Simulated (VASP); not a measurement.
Ba: single point with PBE

Ba:

```xyz
4
Lattice="7.2487 0.0000 0.0000 0.0000 5.1010 0.0000 0.0000 0.0000 7.0282" Properties=species:S:1:pos:R:3 pbc="T T T"
Ba    3.6243    3.8266    1.7570
Ba    3.6243    1.2743    5.2711
Ba    0.0000    1.2761    1.7570
Ba    0.0000    3.8248    5.2711
```

This cell differs from its parent crystal: biaxial strain in the a-b plane: +2.0 %.

```json
{
 "Program": "VASP 6.6.1",
 "Task": "single point",
 "Functional": "PBE",
 "Potentials or basis": "VASP PAW PBE potentials, release 64 (Ba_sv)",
 "Cutoff": "520 eV",
 "k mesh": "6 × 8 × 6",
 "Occupations": "gaussian, width 0.1 eV",
 "Spin": "no spin polarisation"
}
```

```yaml
Pressure: -0.2 GPa
Band_gap_on_the_k_mesh: zero (bands 20 and 21 overlap by 0.94 eV)
```

Stress tensor (GPa, compression positive):
```
-0.48  0.00  0.00
 0.00 -0.23  0.00
 0.00  0.00  0.13
```

Levels at points of the mesh, in eV from the Fermi level:
| k point | band 18 | band 19 | band 20 | band 21 | band 22 | band 23 |
| --- | --- | --- | --- | --- | --- | --- |
| (0.00, 0.00, 0.00) | -0.88 | -0.83 | -0.50 | -0.48 | 0.64 | 0.69 |
| (0.50, 0.00, 0.00) | -1.76 | -0.23 | -0.23 | 0.22 | 0.22 | 1.08 |
| (0.00, 0.50, 0.00) | -0.94 | 0.46 | 0.46 | 0.49 | 0.49 | 0.57 |
| (0.50, 0.50, 0.00) | -0.46 | -0.45 | -0.45 | 0.54 | 0.54 | 0.55 |
| (0.00, 0.00, 0.50) | -1.70 | -0.16 | -0.16 | 0.16 | 0.16 | 1.19 |
| (0.50, 0.00, 0.50) | -0.91 | -0.91 | -0.91 | 0.77 | 0.77 | 0.77 |
| (0.00, 0.50, 0.50) | -0.43 | -0.43 | -0.43 | 0.44 | 0.44 | 0.44 |
| (0.50, 0.50, 0.50) | -0.86 | -0.86 | -0.86 | 0.73 | 0.73 | 0.73 |

Wall time 18 min on 1 thread of Intel Xeon 8259CL, with other jobs on the host, peak memory 0.62 GiB.

Caveat: the cell differs from its parent crystal (biaxial strain in the a-b plane: +2.0 %); spin-orbit coupling is left out, which moves the levels of the heavy elements.
